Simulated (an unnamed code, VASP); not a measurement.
One calculation of LuMnCdF, two programs

File INCAR:

```
PREC = Accurate
ENCUT = 600
EDIFF = 1E-6
ISMEAR = -1
SIGMA = 0.1
LREAL = False
LASPH = True
NELM = 120
ALGO = Normal
ISIF = 2
LWAVE = False
LCHARG = False
GGA = PE
NBANDS = 67
GGA_COMPAT = False
```

KPOINTS

```
regular mesh
0
Gamma
  5 5 2
```

File POSCAR:

```
LuMnCdF
1.0
    4.1071900000      0.0000000000      0.0000000000
    0.0000000000      4.1071900000      0.0000000000
    0.0000000000      0.0000000000      9.3400840000
Lu Mn Cd F
2 2 2 2
Direct
    0.2500000000      0.2500000000      0.3334300000
    0.7500000000      0.7500000000      0.6665700000
    0.2500000000      0.7500000000      0.0000000000
    0.7500000000      0.2500000000      0.0000000000
    0.7500000000      0.7500000000      0.1444000000
    0.2500000000      0.2500000000      0.8556000000
    0.2500000000      0.7500000000      0.5000000000
    0.7500000000      0.2500000000      0.5000000000
```

Input for the unnamed code:

```yaml
crystal:
  lattice:
    - [4.10719, 0.0, 0.0]
    - [0.0, 4.10719, 0.0]
    - [0.0, 0.0, 9.340084]
  atoms:
    - { symbol: Lu, position: [0.25, 0.25, 0.33343] }
    - { symbol: Lu, position: [0.75, 0.75, 0.66657] }
    - { symbol: Mn, position: [0.25, 0.75, 0.0] }
    - { symbol: Mn, position: [0.75, 0.25, 0.0] }
    - { symbol: Cd, position: [0.75, 0.75, 0.1444] }
    - { symbol: Cd, position: [0.25, 0.25, 0.8556] }
    - { symbol: F, position: [0.25, 0.75, 0.5] }
    - { symbol: F, position: [0.75, 0.25, 0.5] }
  symmetry: { tolerance: 0.0003 }
kpoints:
  mp_grid: { grid: [5, 5, 2], shift: [0, 0, 0] }
magnetization:
  spin_polarized: false
scf:
  occupations: { method: fermi_dirac }
hamiltonian:
  pseudopotentials: { kind: paw }
  xc: pbe
basis:
  ecutwfc: 420
output:
  forces: true
  stress: true
  eigenvalues: true
  write_density: true
  write_potential: true
  elf: true
  volumetric_format: npy
```

Alike in both runs: task single point; functional PBE; k mesh 5 × 5 × 2; no spin polarisation.

|  | VASP | unnamed code |
| --- | --- | --- |
| version | VASP 6.6.1 | unnamed code |
| potentials or method | VASP PAW PBE potentials, release 64 (Lu, Mn_pv, Cd, F), cutoff 600 eV | PAW plane waves |
| occupations | fermi-dirac, width 0.1 eV | fermi-dirac |
| valence electrons in the cell | 114 | 134 |

The unnamed code gave:

```
gap on the k mesh at the Fermi level (eV)                     : none
pressure (GPa)                                                : -4.5
traceless stress, the component that is largest in VASP (GPa) : -1.48
rms of the force components (eV/Å)                            : 0.984
```

Task: What did VASP give for the same quantities?

Result: gap on the k mesh at the Fermi level (eV): none; pressure (GPa): -4.1; traceless stress, the component that is largest in VASP (GPa): -1.51; rms of the force components (eV/Å): 1.013.

Atom by atom the forces differ by 0.029 eV/Å (rms over components). A gap of «none» marks a metal or a gap that the smearing closes. VASP's potentials hold 114 valence electrons a cell and the unnamed code's 134, so a difference there can come from the potentials and not from the codes.

Spin-orbit coupling is off throughout.

Time and hardware:

- unnamed code: 20 s of wall time on 1 thread of an Arm Neoverse V2, started by `dft run input.yaml --threads 1 --pin off --max-ram 2560MiB --backend cpu --events-out ev --progress --plain --runs-dir out`.

Each time is that of a single run on a shared host, so it is rough. A time includes anything else that the run computed. The unnamed code was a development build. These times show the scale of the cost.
